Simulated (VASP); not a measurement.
# Na3Hg (Pm-3m) in VASP: single point with LDA

Aim: the single point of Na3Hg with LDA.

Everything below comes from runs of VASP 6.6.1. Logs are shortened: lines on timing, memory, paths and dates and some standing lists are left out, and cuts for length are marked.

**1. The cell of the first run**

The structure is cubic, space group Pm-3m (No. 221). Conventional cell: a = 4.675 Å, b = 4.675 Å, c = 4.675 Å, α = 90.00°, β = 90.00°, γ = 90.00°. Within 4.3 Å of Hg (site symmetry m-3m) lie 12 Na at 3.31 Å. Na (site symmetry 4/mmm) has 4 Hg at 3.31 Å and 8 Na at 3.31 Å within 4.3 Å.

**2. Single point, LDA**

File INCAR:

```
SYSTEM = Na3Hg
ALGO = Normal
EDIFF = 1E-6
ENCUT = 500
GGA_COMPAT = .False.
ISIF = 2
ISMEAR = -1
LASPH = .True.
LCHARG = .False.
LREAL = .False.
LWAVE = .False.
NBANDS = 24
NELM = 120
PREC = Accurate
SIGMA = 0.05
```

File KPOINTS:

```
k-points
0
Gamma
  4 4 4
  0 0 0
```

File POSCAR:

```
Na3Hg
1.0
    4.6752389127      0.0000000000      0.0000000000
    0.0000000000      4.6752389127      0.0000000000
    0.0000000000      0.0000000000      4.6752389127
Hg Na
1 3
Direct
    0.0000000000      0.0000000000      0.0000000000
    0.0000000000      0.5000000000      0.5000000000
    0.5000000000      0.0000000000      0.5000000000
    0.5000000000      0.5000000000      0.0000000000
```

Potentials or basis: VASP PAW LDA potentials, release 64 (Hg, Na_pv).

Command:

```
> cat potpaw_LDA.64/Hg/POTCAR potpaw_LDA.64/Na_pv/POTCAR > POTCAR
> mpirun -np 1 vasp_std > vasp.out
```

OUTCAR:

```text
SYSTEM = Na3Hg
   EDIFF = 1E-6
   ENCUT = 500
   ISIF = 2
   ISMEAR = -1
   LASPH = .True.
   LREAL = .False.
   NELM = 120
   PREC = Accurate

 ion  position               nearest neighbor table
   1  0.000  0.000  0.000-   2 3.31   3 3.31   4 3.31   2 3.31   3 3.31   2 3.31   4 3.31   2 3.31
                             3 3.31   4 3.31   3 3.31   4 3.31
   2  0.000  0.500  0.500-   1 3.31   1 3.31   1 3.31   1 3.31
   3  0.500  0.000  0.500-   1 3.31   1 3.31   1 3.31   1 3.31
   4  0.500  0.500  0.000-   1 3.31   1 3.31   1 3.31   1 3.31

  LATTYP: Found a simple cubic cell.
 ALAT       =     4.6752389127

  Lattice vectors:

 A1 = (   4.6752389127,   0.0000000000,   0.0000000000)
 A2 = (   0.0000000000,   4.6752389127,   0.0000000000)
 A3 = (   0.0000000000,   0.0000000000,   4.6752389127)

Analysis of symmetry for initial positions (statically):
=====================================================================
 Subroutine PRICEL returns:
 Original cell was already a primitive cell.

 Routine SETGRP: Setting up the symmetry group for a
 simple cubic supercell.

 Subroutine GETGRP returns: Found 48 space group operations
 (whereof 48 operations were pure point group operations)
 out of a pool of 48 trial point group operations.

The static configuration has the point symmetry O_h .

Analysis of symmetry for dynamics (positions and initial velocities):
=====================================================================
 Subroutine PRICEL returns:
 Original cell was already a primitive cell.

 Routine SETGRP: Setting up the symmetry group for a
 simple cubic supercell.

 Subroutine GETGRP returns: Found 48 space group operations
 (whereof 48 operations were pure point group operations)
 out of a pool of 48 trial point group operations.

The dynamic configuration has the point symmetry O_h .

 Subroutine INISYM returns: Found 48 space group operations
 (whereof 48 operations are pure point group operations),
 and found     1 'primitive' translations

----------------------------------------------------------------------------------------

                                     Primitive cell

  volume of cell :     102.1907

  direct lattice vectors                    reciprocal lattice vectors
     4.675238913  0.000000000  0.000000000     0.213892812  0.000000000  0.000000000
     0.000000000  4.675238913  0.000000000     0.000000000  0.213892812  0.000000000
     0.000000000  0.000000000  4.675238913     0.000000000  0.000000000  0.213892812

  length of vectors
     4.675238913  4.675238913  4.675238913     0.213892812  0.213892812  0.213892812

  position of ions in fractional coordinates (direct lattice)
     0.000000000  0.000000000  0.000000000
     0.000000000  0.500000000  0.500000000
     0.500000000  0.000000000  0.500000000
     0.500000000  0.500000000  0.000000000

  ion indices of the primitive-cell ions
   primitive index   ion index
                 1           1
                 2           2
                 3           3
                 4           4

----------------------------------------------------------------------------------------

 KPOINTS: k-points

Automatic generation of k-mesh.
 Grid dimensions read from file:
 generate k-points for:    4    4    4

 Generating k-lattice:

  Cartesian coordinates                     Fractional coordinates (reciprocal lattice)
     0.053473203  0.000000000  0.000000000     0.250000000  0.000000000  0.000000000
     0.000000000  0.053473203  0.000000000     0.000000000  0.250000000  0.000000000
     0.000000000  0.000000000  0.053473203     0.000000000  0.000000000  0.250000000

  Length of vectors
     0.053473203  0.053473203  0.053473203

  Shift w.r.t. Gamma in fractional coordinates (k-lattice)
     0.000000000  0.000000000  0.000000000

 Subroutine IBZKPT returns following result:
 ===========================================

 Found     10 irreducible k-points:

 Following reciprocal coordinates:
            Coordinates               Weight
  0.000000  0.000000  0.000000      1.000000
  0.250000  0.000000  0.000000      6.000000
  0.500000  0.000000  0.000000      3.000000
  0.250000  0.250000  0.000000     12.000000
  0.500000  0.250000  0.000000     12.000000
  0.500000  0.500000  0.000000      3.000000
  0.250000  0.250000  0.250000      8.000000
  0.500000  0.250000  0.250000     12.000000
  0.500000  0.500000  0.250000      6.000000
  0.500000  0.500000  0.500000      1.000000
   k-points           NKPTS =     10   k-points in BZ     NKDIM =     10   number of bands    NBANDS=     24
   number of dos      NEDOS =    301   number of ions     NIONS =      4
   total plane-waves  NPLWV =  46656
   dimension x,y,z NGX =    36 NGY =   36 NGZ =   36
   dimension x,y,z NGXF=    72 NGYF=   72 NGZF=   72
   ions per type =               1   3
   NGX,Y,Z   is equivalent  to a cutoff of  12.80, 12.80, 12.80 a.u.
   NGXF,Y,Z  is equivalent  to a cutoff of  25.60, 25.60, 25.60 a.u.
 SYSTEM =  Na3Hg
   PREC   = accura    normal or accurate (medium, high low for compatibility)
   ISTART =      0    job   : 0-new  1-cont  2-samecut
   ICHARG =      2    charge: 1-file 2-atom 10-const
   ISPIN  =      1    spin polarized calculation?
   LNONCOLLINEAR =      F non collinear calculations
   LSORBIT =      F    spin-orbit coupling
   LASPH  =      T    aspherical Exc in radial PAW
   ENCUT  =  500.0 eV  36.75 Ry    6.06 a.u.   8.52  8.52  8.52*2*pi/ulx,y,z
   NELM   =    120;   NELMIN=  2; NELMDL= -5     # of ELM steps
   EDIFF  = 0.1E-05   stopping-criterion for ELM
   LREAL  =      F    real-space projection
   EDIFFG = 0.1E-04   stopping-criterion for IOM
   NSW    =      0    number of steps for IOM
   IBRION =     -1    ionic relax: 0-MD 1-quasi-New 2-CG
   NFREE  =      0    steps in history (QN), initial steepest desc. (CG)
   ISIF   =      2    stress and relaxation
   ISYM   =      2    0-nonsym 1-usesym 2-fastsym
   POTIM  = 0.5000    time-step for ionic-motion
   TEBEG  =    0.0;   TEEND  =   0.0 temperature during run
   PSTRESS=    0.0 pullay stress
   NELECT =      33.0000    total number of electrons
   NUPDOWN=      -1.0000    fix difference up-down
   EMIN   =  10.00;   EMAX   =-10.00  energy-range for DOS
   EFERMI =   0.00;   METHOD = LEGACY
   ISMEAR =    -1;   SIGMA  =   0.05  broadening in eV -4-tet -1-fermi 0-gaus
   EFERMI_NEDOS =   21; number of points for ismear=-14 and -15
   IALGO  =     38    algorithm
   IMIX   =      4    mixing-type and parameters
     AMIX     =   0.40;   BMIX     =  1.00
     AMIX_MAG =   1.60;   BMIX_MAG =  1.00
  volume/ion in A,a.u.               =      25.55       172.40
  Fermi-wavevector in a.u.,A,eV,Ry     =   1.123162  2.122468 17.163647  1.261492
  Thomas-Fermi vector in A             =   2.259826
   LORBIT       =      0    0 simple, 1 ext, 2 COOP (PROOUT), +10 PAW based schemes
   GGA     = CA    functional components
   LHFCALC =     F    Hartree Fock is set to
   AEXX    =    0.0000 exact exchange contribution
   IVDW    =     0    specifies the selected vdW correction
   LEPSILON=     F    determine dielectric tensor
   LRPA    =     F    only Hartree local field effects (RPA)
 non-spin polarized calculation
  energy-cutoff  :      500.00
  volume of cell :      102.19
 maximum number of plane-waves:      2624
 NGX is ok and might be reduce to    36

 number of electron      33.0000039 magnetization

 Free energy of the ion-electron system (eV)
  ---------------------------------------------------
  ext. energy  EPLUGINS =         0.00000000
  ---------------------------------------------------
  free energy    TOTEN  =        -5.82360584 eV

  energy without entropy =       -5.79540599  energy(sigma->0) =       -5.80950592

 E-fermi :   1.5792     XC(G=0):  -8.5879

 val. band max:        1.3578996060   @ k =   0.5000   0.5000   0.5000
 cond. band min:       1.6407297333   @ k =   0.2500   0.2500   0.2500
 fundamental gap:      0.2828301273
 Fermi energy:         1.5791795998

 k-point     1 :       0.0000    0.0000    0.0000
  band No.  band energies     occupation
      1     -23.1746      2.00000
      2     -23.1746      2.00000
      3     -23.1746      2.00000
      4     -23.0980      2.00000
      5     -23.0980      2.00000
      6     -23.0980      2.00000
[... 16 lines left out ...]
     23       9.4907      0.00000
     24       9.4907      0.00000

 k-point     2 :       0.2500    0.0000    0.0000
  band No.  band energies     occupation
      1     -23.1688      2.00000
      2     -23.1688      2.00000
      3     -23.1647      2.00000
      4     -23.1008      2.00000
      5     -23.1008      2.00000
      6     -23.0989      2.00000
[... 16 lines left out ...]
     23       7.2765      0.00000
     24       7.9111      0.00000

 k-point     3 :       0.5000    0.0000    0.0000
  band No.  band energies     occupation
      1     -23.1618      2.00000
      2     -23.1618      2.00000
      3     -23.1483      2.00000
      4     -23.1161      2.00000
      5     -23.1056      2.00000
      6     -23.1056      2.00000
[... 16 lines left out ...]
     23       6.4573      0.00000
     24       8.1258      0.00000
[... 136 lines left out ...]
 k-point     9 :       0.5000    0.5000    0.2500
  band No.  band energies     occupation
      1     -23.2076      2.00000
      2     -23.1446      2.00000
      3     -23.1330      2.00000
      4     -23.1330      2.00000
      5     -23.1244      2.00000
      6     -23.1108      2.00000
[... 16 lines left out ...]
     23      10.1313      0.00000
     24      11.0406      0.00000

 k-point    10 :       0.5000    0.5000    0.5000
  band No.  band energies     occupation
      1     -23.2217      2.00000
      2     -23.1441      2.00000
      3     -23.1441      2.00000
      4     -23.1441      2.00000
      5     -23.1108      2.00000
      6     -23.1108      2.00000
[... 16 lines left out ...]
     23      14.0313      0.00000
     24      14.0317      0.00000

------------------------ aborting loop because EDIFF is reached ----------------------------------------

  FORCE on cell =-STRESS in cart. coord.  units (eV):
  Direction    XX          YY          ZZ          XY          YZ          ZX
  --------------------------------------------------------------------------------------
  -------------------------------------------------------------------------------------
  Total        0.0090722      0.0090722      0.0090722     -0.0000000      0.0000000      0.0000000
  in kB        0.1422367      0.1422367      0.1422367     -0.0000000      0.0000000      0.0000000
  external PRESSURE =       0.1422367 kB  Pullay stress =       0.0000000 kB

 VOLUME and BASIS-vectors are now :
 -----------------------------------------------------------------------------
  energy-cutoff  :      500.00
  volume of cell :      102.19
      direct lattice vectors                 reciprocal lattice vectors
     4.675238913  0.000000000  0.000000000     0.213892812  0.000000000  0.000000000
     0.000000000  4.675238913  0.000000000     0.000000000  0.213892812  0.000000000
     0.000000000  0.000000000  4.675238913     0.000000000  0.000000000  0.213892812

 POSITION                                       TOTAL-FORCE (eV/Angst)
 -----------------------------------------------------------------------------------
      0.00000      0.00000      0.00000         0.000000      0.000000      0.000000
      0.00000      2.33762      2.33762         0.000000      0.000000      0.000000
      2.33762      0.00000      2.33762         0.000000      0.000000      0.000000
      2.33762      2.33762      0.00000         0.000000      0.000000      0.000000
 -----------------------------------------------------------------------------------
    total drift:                                0.000000      0.000000      0.000000

  FREE ENERGIE OF THE ION-ELECTRON SYSTEM (eV)
  ---------------------------------------------------
  free  energy   TOTEN  =        -5.8236058390 eV

  energy  without entropy=       -5.7954059923  energy(sigma->0) =       -5.80950592
```

Run time: 14 s. Hardware: 1 thread of Intel Xeon 8481C, shared host; peak memory 0.18 GiB.

Results:

```
Free energy            : -5.8236 eV
Pressure               : 0.0 GPa
Band gap on the k mesh : zero (an odd number of electrons rules out a gap without spin polarisation)
```

Caveat: spin-orbit coupling is left out, which moves the levels of the heavy elements.

The gap in the log of VASP goes by the Fermi energy; the results here count the filled bands.